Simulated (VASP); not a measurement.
# Al17N16 (a cell with a defect) in VASP: single point with PBE0

Aim: the single point of Al17N16 (a cell with a defect) with PBE0.

Everything below comes from runs of VASP 6.6.1. Logs are shortened: lines on timing, memory, paths and dates and some standing lists are left out, and cuts for length are marked.

### Step 1. The cell of the first run

The cell holds a defect, 33 atoms: a = 6.260 Å, b = 6.260 Å, c = 10.035 Å, α = 90.00°, β = 90.00°, γ = 120.00°.

### Step 2. Single point, PBE0, collinear spin

The input, POSCAR:

```
Al17N16
1.0
    6.2595139100      0.0000000600      0.0000000000
   -3.1297570100      5.4208980300      0.0000000000
    0.0000000000      0.0000000000     10.0348065900
Al N
17 16
Direct
    0.4319615800      0.2946930100      0.2861038900
    0.1714164900      0.3547258600      0.5006402500
    0.3229772900      0.1719429700      0.7449409100
    0.1681131800      0.3323892300      1.0032382200
    0.3444946000      0.6683501300      0.2487414000
    0.1849170500      0.8507443900      0.5139716600
    0.3389680000      0.6740362700      0.7575784100
    0.1592426900      0.8242096000      0.9912435000
    0.8182199600      0.1923057000      0.2444024300
    0.6829607200      0.3527611800      0.5177132900
    0.8449904200      0.1782636600      0.7497633800
    0.6389052900      0.2998958000      0.9567008800
    0.7687604000      0.5817966200      0.1523385300
    0.6682967500      0.8472303200      0.5083384500
    0.8377738900      0.6815398600      0.7200800800
    0.6735160400      0.8547882100      0.9915220700
    0.0126176200     -0.0616938900      0.2743714300
    0.3531981600      0.1918822200      0.4705975000
    0.1597679900      0.3134911400      0.2076535600
    0.2994847000      0.1501515300      0.9309499500
    0.1689328700      0.3504706700      0.6874948200
    0.3429769000      0.6864187900      0.4398658100
    0.1078571200      0.7447040500      0.1791082300
    0.3404392300      0.6680420300      0.9495022100
    0.1811815000      0.8411277100      0.7069956600
    0.8337342100      0.1805929400      0.4394955300
    0.6006086700      0.2406222300      0.1464083600
    0.8514961600      0.1768896200      0.9334979500
    0.6648969700      0.3358944400      0.7176107400
    0.8481262400      0.6885500600      0.5176184500
    0.7071118100      0.8641858500      0.1871484300
    0.8094880200      0.6503614900      0.9611582900
    0.6634868600      0.8517633300      0.7008513900
```

The input, INCAR.step1:

```
ALGO = Normal ; EDIFF = 1E-5
ENCUT = 520 ; GGA = PE
GGA_COMPAT = False ; ISIF = 2
ISMEAR = -1 ; ISPIN = 2
LASPH = True ; LORBIT = 11
LREAL = Auto ; LWAVE = True
MAGMOM = 0.01 0 0 0 0 0 0 0 0 0.01 0 0 0 0 0 0 0.09 0.1 0.05 0 0 0 0.06 0.01 0 0.01 -0.01 0 0.02 0.04 0.01 0.01 0 ; NBANDS = 92
NELM = 200 ; NUPDOWN = 1.0
PREC = Accurate ; SIGMA = 0.01
```

The input, INCAR.step2:

```
AEXX = 0.25 ; ALGO = Normal
EDIFF = 1E-6 ; ENCUT = 520
GGA = PE ; GGA_COMPAT = False
ISIF = 2 ; ISMEAR = -1
ISPIN = 2 ; ISTART = 1
LASPH = True ; LCHARG = True
LELF = True ; LHFCALC = True
LORBIT = 11 ; LREAL = Auto
LVHAR = True ; LWAVE = False
MAGMOM = 0.01 0 0 0 0 0 0 0 0 0.01 0 0 0 0 0 0 0.09 0.1 0.05 0 0 0 0.06 0.01 0 0.01 -0.01 0 0.02 0.04 0.01 0.01 0 ; NBANDS = 92
NELM = 200 ; NUPDOWN = 1.0
PREC = Accurate ; PRECFOCK = Fast
SIGMA = 0.01
```

The input, KPOINTS:

```
k-points
0
Gamma
  1 1 1
```

Potentials or basis: VASP PAW PBE potentials, release 64 (Al, N).

On the command line:

```console
cat potpaw_PBE.64/Al/POTCAR potpaw_PBE.64/N/POTCAR > POTCAR
cp INCAR.step1 INCAR
mpirun -np 1 vasp_gam > vasp.out
cp INCAR.step2 INCAR
mpirun -np 1 vasp_gam > vasp.out
```

OUTCAR:

```text
AEXX = 0.25
   EDIFF = 1E-6
   ENCUT = 520
   GGA = PE
   ISIF = 2
   ISMEAR = -1
   ISPIN = 2
   ISTART = 1
   LASPH = True
   LHFCALC = True
   LORBIT = 11
   LREAL = Auto
   NELM = 200
   NUPDOWN = 1.0
   PREC = Accurate
   PRECFOCK = Fast

 ion  position               nearest neighbor table
   1  0.432  0.295  0.286-  27 1.88  19 1.93  18 1.94  13 2.38  17 2.45   5 2.68  10 2.73   9 2.83
                             2 2.84   6 3.32   4 3.35
   2  0.171  0.355  0.501-  21 1.88  18 1.89  22 1.90  26 1.93   1 2.84   5 3.05   3 3.05  10 3.06
                            11 3.06   6 3.07  14 3.10   7 3.11  14 3.16   6 3.20   9 3.21  10 3.21
   3  0.323  0.172  0.745-  25 1.84  20 1.87  29 1.87  21 1.89  12 2.74   6 2.90  10 3.00  11 3.01
                             2 3.05  15 3.06   7 3.10   4 3.10   8 3.11   7 3.17  15 3.22  11 3.25
   4  0.168  0.332  0.003-  28 1.85  20 1.86  24 1.90  19 2.05  16 3.05   5 3.06   9 3.08   7 3.08
                            11 3.09  12 3.09   3 3.10   8 3.11   8 3.16  16 3.22  12 3.25   1 3.35
   5  0.344  0.668  0.249-  23 1.90  22 1.92  19 1.97  31 2.06   1 2.68   2 3.05   4 3.06  13 3.12
                             9 3.13  16 3.14  14 3.14   9 3.15   8 3.18   6 3.24  17 3.28
   6  0.185  0.851  0.514-  30 1.83  22 1.90  18 1.90  25 1.94  15 2.80  17 2.80   3 2.90   7 3.03
                            14 3.04   2 3.07  10 3.13  10 3.13   2 3.20  14 3.22   5 3.24   1 3.32
   7  0.339  0.674  0.758-  25 1.83  33 1.85  21 1.89  24 1.93   8 2.95  16 2.97   6 3.03  14 3.07
                             4 3.08   3 3.10  11 3.10   2 3.11  15 3.12  11 3.16   3 3.17  15 3.18
   8  0.159  0.824  0.991-  20 1.87  24 1.88  32 1.92  23 1.94  13 2.68   7 2.95  12 3.01   4 3.11
                             3 3.11  16 3.13  16 3.14   4 3.16  17 3.17   5 3.18  15 3.23  12 3.29
   9  0.818  0.192  0.244-  27 1.82  31 1.90  19 1.91  26 1.96  17 2.46  13 2.77   1 2.83   4 3.08
[... 19 lines left out ...]
  20  0.299  0.150  0.931-   4 1.86  12 1.86   3 1.87   8 1.87
  21  0.169  0.350  0.687-  11 1.87   2 1.88   7 1.89   3 1.89
  22  0.343  0.686  0.440-  14 1.89   2 1.90   6 1.90   5 1.92
  23  0.108  0.745  0.179-  13 1.86  17 1.86   5 1.90   8 1.94
  24  0.340  0.668  0.950-  16 1.86   8 1.88   4 1.90   7 1.93
  25  0.181  0.841  0.707-   7 1.83   3 1.84  15 1.87   6 1.94
  26  0.834  0.181  0.439-  10 1.92   2 1.93  14 1.93   9 1.96
  27  0.601  0.241  0.146-   9 1.82  13 1.85   1 1.88  12 1.93
  28  0.851  0.177  0.933-  16 1.84  11 1.84   4 1.85  12 1.86
  29  0.665  0.336  0.718-  11 1.86  15 1.87   3 1.87  10 2.01  12 2.41
  30  0.848  0.689  0.518-  10 1.82   6 1.83  14 1.84  15 2.03
  31  0.707  0.864  0.187-   9 1.90  17 1.94  16 1.97  13 2.02   5 2.06
  32  0.809  0.650  0.961-  16 1.88  12 1.90   8 1.92  13 1.95  15 2.43
  33  0.663  0.852  0.701-  11 1.84   7 1.85  15 1.88  14 1.93

  LATTYP: Found a hexagonal cell.
 ALAT       =     6.2595139100
 C/A-ratio  =     1.6031287308

  Lattice vectors:

 A1 = (   6.2595139100,   0.0000000600,   0.0000000000)
 A2 = (  -3.1297570100,   5.4208980300,   0.0000000000)
 A3 = (   0.0000000000,   0.0000000000,  10.0348065900)

Analysis of symmetry for initial positions (statically):
=====================================================================
 Subroutine PRICEL returns:
 Original cell was already a primitive cell.

 Routine SETGRP: Setting up the symmetry group for a
 hexagonal supercell.

 Subroutine GETGRP returns: Found  1 space group operations
 (whereof  1 operations were pure point group operations)
 out of a pool of 24 trial point group operations.

The static configuration has the point symmetry C_1 .

Analysis of symmetry for dynamics (positions and initial velocities):
=====================================================================
 Subroutine PRICEL returns:
 Original cell was already a primitive cell.

 Routine SETGRP: Setting up the symmetry group for a
 hexagonal supercell.

 Subroutine GETGRP returns: Found  1 space group operations
 (whereof  1 operations were pure point group operations)
 out of a pool of 24 trial point group operations.

The dynamic configuration has the point symmetry C_1 .

Analysis of structural, dynamic, and magnetic symmetry:
=====================================================================
 Subroutine PRICEL returns:
 Original cell was already a primitive cell.

 Routine SETGRP: Setting up the symmetry group for a
 hexagonal supercell.

 Subroutine GETGRP returns: Found  1 space group operations
 (whereof  1 operations were pure point group operations)
[... 138 lines left out ...]
   ENCUT  =  520.0 eV  38.22 Ry    6.18 a.u.  11.64 11.64 18.66*2*pi/ulx,y,z
   NELM   =    200;   NELMIN=  2; NELMDL=  0     # of ELM steps
   EDIFF  = 0.1E-05   stopping-criterion for ELM
   LREAL  =      T    real-space projection
   EDIFFG = 0.1E-04   stopping-criterion for IOM
   NSW    =      0    number of steps for IOM
   IBRION =     -1    ionic relax: 0-MD 1-quasi-New 2-CG
   NFREE  =      0    steps in history (QN), initial steepest desc. (CG)
   ISIF   =      2    stress and relaxation
   ISYM   =      3    0-nonsym 1-usesym 2-fastsym
   POTIM  = 0.5000    time-step for ionic-motion
   TEBEG  =    0.0;   TEEND  =   0.0 temperature during run
   PSTRESS=    0.0 pullay stress
   NELECT =     131.0000    total number of electrons
   NUPDOWN=       1.0000    fix difference up-down
   EMIN   =  10.00;   EMAX   =-10.00  energy-range for DOS
   EFERMI =   0.00;   METHOD = LEGACY
   ISMEAR =    -1;   SIGMA  =   0.01  broadening in eV -4-tet -1-fermi 0-gaus
   EFERMI_NEDOS =   21; number of points for ismear=-14 and -15
   IALGO  =     38    algorithm
   IMIX   =      1    mixing-type and parameters
     AMIX     =   0.40;   BMIX     =  1.00
     AMIX_MAG =   1.60;   BMIX_MAG =  1.00
  volume/ion in A,a.u.               =      10.32        69.63
  Fermi-wavevector in a.u.,A,eV,Ry     =   1.190671  2.250041 19.288933  1.417697
  Thomas-Fermi vector in A             =   2.326750
   LORBIT       =     11    0 simple, 1 ext, 2 COOP (PROOUT), +10 PAW based schemes
   GGA     = PE    functional components
   LHFCALC =     T    Hartree Fock is set to
   PRECFOCK=fast      Normal, Fast or Accurate (Low or Medium for compatibility)
   ENCUT4O =  -1.0   cutoff for four orbital integrals eV
   NKREDX  =     1    reduce k-point grid by
   NKREDY  =     1    reduce k-point grid by
   NKREDZ  =     1    reduce k-point grid by
   AEXX    =    0.2500 exact exchange contribution
   HFSCREEN=    0.0000 screening length (either q_TF or 0.3 A-1)
   HFSCREENC=   0.0000 screening length for correlation (either q_TF or 0.3 A-1)
   ENCUTFOCK=  -1.0 apply spherical cutoff to Coloumb kernel
   IVDW    =     0    specifies the selected vdW correction
   LEPSILON=     F    determine dielectric tensor
   LRPA    =     F    only Hartree local field effects (RPA)
 spin polarized calculation
  energy-cutoff  :      520.00
  volume of cell :      340.50
 maximum number of plane-waves:      4582
 NGX is ok and might be reduce to    48

 number of electron     131.0000004 magnetization       1.0000000

 Free energy of the ion-electron system (eV)
  ---------------------------------------------------
  ext. energy  EPLUGINS =         0.00000000
  ---------------------------------------------------
  free energy    TOTEN  =      -280.95869221 eV

  energy without entropy =     -280.95869221  energy(sigma->0) =     -280.95869221

 E-fermi :   8.4126     XC(G=0):  -8.6541

 val. band max:        8.1386354525   @ k =   0.0000   0.0000   0.0000
 cond. band min:      10.6678636300   @ k =   0.0000   0.0000   0.0000
 fundamental gap:      2.5292281775
 Fermi energy:         8.4059981796

 spin component 1

 k-point     1 :       0.0000    0.0000    0.0000
  band No.  band energies     occupation
      1     -11.7349      1.00000
      2     -10.9799      1.00000
      3     -10.6211      1.00000
      4      -9.6809      1.00000
      5      -9.5869      1.00000
      6      -9.5180      1.00000
[... 69 lines left out ...]
     76      13.1779      0.00000
     77      13.3331      0.00000
 Fermi energy:         8.4126086377

 spin component 2

 k-point     1 :       0.0000    0.0000    0.0000
  band No.  band energies     occupation
      1     -11.6880      1.00000
      2     -10.9324      1.00000
      3     -10.5592      1.00000
      4      -9.6202      1.00000
      5      -9.5050      1.00000
      6      -9.4772      1.00000
[... 69 lines left out ...]
     76      13.2116      0.00000
     77      13.3785      0.00000
 [bands above 77 left out]

------------------------ aborting loop because EDIFF is reached ----------------------------------------

  FORCE on cell =-STRESS in cart. coord.  units (eV):
  Direction    XX          YY          ZZ          XY          YZ          ZX
  --------------------------------------------------------------------------------------
  -------------------------------------------------------------------------------------
  Total       18.6736288     28.4898848     -1.3731491      1.2011306     12.4842166      1.3471312
  in kB       87.8655127    134.0541986     -6.4611144      5.6517111     58.7423101      6.3386917
  external PRESSURE =      71.8195323 kB  Pullay stress =       0.0000000 kB

 VOLUME and BASIS-vectors are now :
 -----------------------------------------------------------------------------
  energy-cutoff  :      520.00
  volume of cell :      340.50
      direct lattice vectors                 reciprocal lattice vectors
     6.259513910  0.000000060  0.000000000     0.159756813  0.092235641  0.000000000
    -3.129757010  5.420898030  0.000000000    -0.000000002  0.184471279  0.000000000
     0.000000000  0.000000000 10.034806590     0.000000000  0.000000000  0.099653141

 POSITION                                       TOTAL-FORCE (eV/Angst)
 -----------------------------------------------------------------------------------
      1.78155      1.59750      2.87100         0.026860      0.136990     -0.117848
     -0.03722      1.92293      5.02383         0.066635      0.000852      0.020965
      1.48354      0.93209      7.47534         0.052358     -0.028900      0.075281
      0.01201      1.80185      0.03249         0.005980     -0.069463     -0.047502
      0.06460      3.62306      2.49607         0.017514     -0.049351      0.061064
     -1.50513      4.61180      5.15761        -0.086689     -0.011005      0.054341
[... 25 lines left out ...]
      3.03153      3.52554      9.64504        -0.018799     -0.000582      0.083425
      1.48729      4.61732      7.03291        -0.013754      0.003117      0.004172
 -----------------------------------------------------------------------------------
    total drift:                                0.007816     -0.010409     -0.006363

  FREE ENERGIE OF THE ION-ELECTRON SYSTEM (eV)
  ---------------------------------------------------
  free  energy   TOTEN  =      -280.9586922071 eV

  energy  without entropy=     -280.9586922071  energy(sigma->0) =     -280.95869221

 total charge

# of ion       s       p       d       tot
------------------------------------------
    1        0.464   0.492   0.000   0.955
    2        0.390   0.458   0.000   0.848
    3        0.396   0.482   0.000   0.878
    4        0.394   0.444   0.000   0.838
    5        0.370   0.401   0.000   0.771
    6        0.401   0.466   0.000   0.866
[... 25 lines left out ...]
   32        1.206   2.672   0.000   3.878
   33        1.212   2.712   0.000   3.924
--------------------------------------------------
tot         26.428  50.680   0.000  77.109

 magnetization (x)

# of ion       s       p       d       tot
------------------------------------------
    1       -0.001   0.027   0.000   0.027
    2       -0.001  -0.000   0.000  -0.001
    3       -0.000  -0.000   0.000  -0.000
    4        0.001   0.001   0.000   0.002
    5       -0.000   0.002   0.000   0.001
    6       -0.002   0.000   0.000  -0.001
[... 25 lines left out ...]
   32        0.003   0.002   0.000   0.005
   33        0.002   0.001   0.000   0.003
--------------------------------------------------
tot          0.226   0.299   0.000   0.525
```

Wall time 9.3 min (1 thread of Oxide Virtual Turin-like, shared host); peak memory 0.56 GiB.

What came out:

```
Free energy                                           : -280.9587 eV
Pressure                                              : 7.2 GPa
Largest force                                         : 0.353 eV/Å
Net moment                                            : 1.00 μB per cell
Site moments                                          : Al +0.03, -0.00, +0.00, +0.02, +0.19 (each value once); N +0.09, +0.04, -0.00, +0.00, +0.06, +0.01, -0.01, +0.02 (each value once) μB
Valence electrons inside the program's atomic spheres : Al 0.95, 0.85, 0.88, 0.84, 0.77, 0.87, 0.91, 0.94, 0.83, 0.86, 0.92 (each value once); N 3.89, 3.83, 3.93, 3.91, 3.87, 3.88, 3.90, 3.84, 3.96, 3.92, 3.86 (each value once)
```

Forces on the atoms (eV/Å):
```
Al   0.027  0.137 -0.118
Al   0.067  0.001  0.021
Al   0.052 -0.029  0.075
Al   0.006 -0.069 -0.048
Al   0.018 -0.049  0.061
Al  -0.087 -0.011  0.054
Al  -0.027  0.049 -0.015
Al  -0.019 -0.024  0.147
Al   0.025 -0.096 -0.135
Al  -0.103  0.114  0.000
Al  -0.041  0.004  0.087
Al   0.001  0.009  0.191
Al  -0.007  0.003  0.119
Al   0.056 -0.087  0.046
Al   0.022 -0.034 -0.213
Al   0.050  0.009  0.102
Al  -0.107 -0.165 -0.294
N    0.076  0.065  0.014
N   -0.095 -0.051 -0.026
N    0.042  0.028 -0.070
N   -0.013 -0.025  0.031
N   -0.027  0.001  0.084
N   -0.052  0.018 -0.098
N   -0.012  0.005 -0.062
N    0.022  0.021 -0.051
N   -0.026  0.012  0.058
N    0.170  0.066  0.069
N   -0.032 -0.028 -0.088
N    0.038 -0.021 -0.071
N   -0.012  0.002  0.115
N    0.025  0.144 -0.073
N   -0.019 -0.001  0.083
N   -0.014  0.003  0.004
```

Caveat: the k points lie up to 1.16 Å⁻¹ apart, too coarse for converged energies, forces and pressures; the PAW data sets were made with another functional, which shifts forces and pressure a little; the total moment is fixed, so each spin has its own Fermi level and the state may be an excited one.
